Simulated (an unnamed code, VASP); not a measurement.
# Two plane-wave programs on Ti3O4

```
Ti O
1.0
    -2.06591    2.06591    4.08913
     2.06591   -2.06591    4.08913
     2.06591    2.06591   -4.08913
Ti O
3 4
Cartesian
  2.0659 0.0000 2.0446
  0.0000 0.0000 4.0891
  0.0000 2.0659 2.0446
  2.0659 0.0000 0.0000
  0.0000 0.0000 1.9964
  0.0000 2.0659 0.0000
  0.0000 0.0000 6.1818
```

Alike in both runs: task relaxation of cell and atoms; functional PBEsol; k mesh 12 × 12 × 12; occupations gaussian, width 0.1 eV; no spin polarisation.

|  | VASP | unnamed code |
| --- | --- | --- |
| version | VASP 6.6.1 | unnamed code |
| potentials or method | VASP PAW PBE potentials, release 64 (Ti_sv, O) | scalar-relativistic, plane waves, PAW |
| plane-wave cutoff (eV) | 600 | 420 |
| valence electrons in the cell | 60 | 60 |

|  | VASP | unnamed code | unnamed code less VASP |
| --- | --- | --- | --- |
| gap on the k mesh at the Fermi level, each at its own relaxed structure (eV) | none | none | - |
| relaxed volume (Å³/atom) | 9.74 | 9.72 | -0.020 |
| relaxed length of the cell vector where the two differ most in proportion (Å) | 4.984 | 4.980 | -0.0037 |

VASP's potentials were made for PBE, not for PBEsol. A gap of «none» marks a metal or a gap that the smearing closes.

Run times:

|  | VASP | unnamed code |
| --- | --- | --- |
| wall time | not given | 105 s |
| run on | 1 core | 2 threads |
| processor | Intel Xeon 6975P-C (Granite Rapids) | Arm Neoverse V1 |
| launch command | `mpirun -np 1 vasp_std > vasp.out` | `dft run input.yaml --threads 2 --pin off --max-ram 5120MiB --backend cpu --events-out ev --progress --plain --runs-dir out` |

Each time is that of a single run on a shared host, so it is rough. The unnamed code's time covers its whole relaxation, of 7 steps. The unnamed code was a development build.
